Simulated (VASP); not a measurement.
Here is a VASP 6.6.1 calculation.

Contents of INCAR:

```
GGA      = PE             # functional
ISMEAR   = 0              # smearing method
SIGMA    = 0.03           # smearing width, eV
LWAVE    = False          # write WAVECAR
LCHARG   = False          # write CHGCAR
ISIF     = 0              # what is computed and relaxed
PREC     = Accurate       # precision mode
LASPH    = True           # aspherical terms in the spheres
LREAL    = Auto         
ALGO     = Normal         # electronic algorithm
EDIFF    = 1E-6           # SCF threshold, eV
NELM     = 120            # most SCF steps
GGA_COMPAT= False        
ENCUT    = 650            # plane-wave cutoff, eV
EFERMI   = MIDGAP       
NELMDL   = -8           
ROPT     = -0.00025 -0.00025
ADDGRID  = False
```

The input KPOINTS:

```
k-points
0
Gamma
  1 1 1
```

The input POSCAR:

```
LiBr
1.0
   11.0000000000      0.0000000000      0.0000000000
    0.0000000000     10.0000000000      0.0000000000
    0.0000000000      0.0000000000     10.0000000000
Li Br
1 1
Direct
    0.4170909100      0.5328800000      0.4555900000
    0.5852727300      0.4713200000      0.5512100000
```

Potentials or basis: VASP PAW PBE potentials, release 64 (Li_sv, Br).

The run is started by

```bash
$ cat potpaw_PBE.64/Li_sv/POTCAR potpaw_PBE.64/Br/POTCAR > POTCAR
$ mpirun -np 1 vasp_gam > vasp.out
```

Task: Predict the largest force.

Result: 0.113 eV/Å.

Task: Estimate the gap between the frontier levels.

Result: 3.83 eV.

Forces on the atoms (eV/Å):
```
Li  -0.090  0.038 -0.058
Br   0.090 -0.038  0.058
```

Cost: the PBE single point behind this (2 atoms in its input) took 2.5 min of wall time on one MPI rank of Intel Xeon Platinum 8259CL (Skylake/Cascade Lake). The host was shared with other jobs, which can slow a run.
